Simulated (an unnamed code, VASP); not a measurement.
# InSe in VASP and in the unnamed code

```
CELL_PARAMETERS angstrom
-0.01815 -3.12381 -3.02453
-2.93497 -0.02937 -3.01331
2.85020 3.00539 -5.91248
ATOMIC_POSITIONS crystal
In 0.97605 0.02295 0.96784
In 0.50024 0.44814 0.51190
Se 0.25683 0.25699 0.27138
Se 0.76687 0.77192 0.74889
```

Change from the starting cell: cell x2, atoms moved at random (sigma 0.1 Å) and cell strained at random (1.5 %), then relaxed without symmetry.

Alike in both runs: task relaxation of cell and atoms; functional PBE; k mesh 6 × 6 × 6; occupations gaussian, width 0.2 eV; no spin polarisation.

|  | VASP | unnamed code |
| --- | --- | --- |
| version | VASP 6.6.1 | unnamed code |
| potentials or method | VASP PAW PBE potentials, release 64 (In_d, Se) | scalar-relativistic, plane waves, PAW |
| plane-wave cutoff (eV) | 600 | 420 |
| valence electrons in the cell | 38 | 58 |

The unnamed code gave:

* gap on the k mesh at the Fermi level, each at its own relaxed structure (eV): none
* relaxed volume (Å³/atom): 27.17
* relaxed length of the cell vector where the two differ most in proportion (Å): 7.763

**Question.** Which values does VASP return?

**Answer.** gap on the k mesh at the Fermi level, each at its own relaxed structure (eV): none; relaxed volume (Å³/atom): 27.11; relaxed length of the cell vector where the two differ most in proportion (Å): 7.737.

A gap of «none» marks a metal or a gap that the smearing closes. VASP's potentials hold 38 valence electrons a cell and the unnamed code's 58, so a difference there can come from the potentials and not from the codes.

Time and hardware:

|  | VASP | unnamed code |
| --- | --- | --- |
| wall time | not given | 6.6 min |
| run on | 1 core | 1 thread |
| processor | AMD EPYC 9R45 (Zen 5) | Intel Xeon Platinum 8259CL (Skylake/Cascade Lake) |
| launch command | `mpirun -np 1 vasp_std > vasp.out` | `dft run input.yaml --threads 1 --pin off --max-ram 3072MiB --backend cpu --events-out ev --progress --plain --runs-dir out` |

Each time is that of a single run on a shared host, so it is rough. The unnamed code's time covers its whole relaxation, of 7 steps. The unnamed code was a development build.
